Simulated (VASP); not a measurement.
Input of a VASP 6.6.1 run:

File INCAR:

```
SYSTEM = W
  PREC = Accurate
  ENCUT = 500
  EDIFF = 1E-6
  ISMEAR = 1
  SIGMA = 0.1
  LREAL = .FALSE.
  LASPH = .TRUE.
  NELM = 120
  ALGO = Normal
  ISIF = 2
  LWAVE = .FALSE.
  LCHARG = .FALSE.
  GGA = PE
  NBANDS = 13
  GGA_COMPAT = .FALSE.
```

Contents of KPOINTS:

```
Automatic mesh
0
G
  12 12 12
  0 0 0
```

The input POSCAR:

```
W
1.0
   -1.6234631336      1.6234631336      1.6234631336
    1.6234631336     -1.6234631336      1.6234631336
    1.6234631336      1.6234631336     -1.6234631336
W
1
Direct
    0.0000000000      0.0000000000      0.0000000000
```

Potentials or basis: VASP PAW PBE potentials, release 64 (W_sv).

The run is started by

```sh
$ cat potpaw_PBE.64/W_sv/POTCAR > POTCAR
$ mpirun -np 1 vasp_std > vasp.out
```

Problem. Estimate the pressure.

Solution. -15.3 GPa.

Problem. What does it give for the band gap on the k mesh?

Solution. Zero (bands 7 and 8 overlap by 5.74 eV).

Caveat: the cell stands under tension; spin-orbit coupling is left out, which moves the levels of the heavy elements.

Time and hardware: the PBE single point behind this took 17 s of wall time on one MPI rank of Intel Xeon 8259CL. The host was shared, so the time is rough.
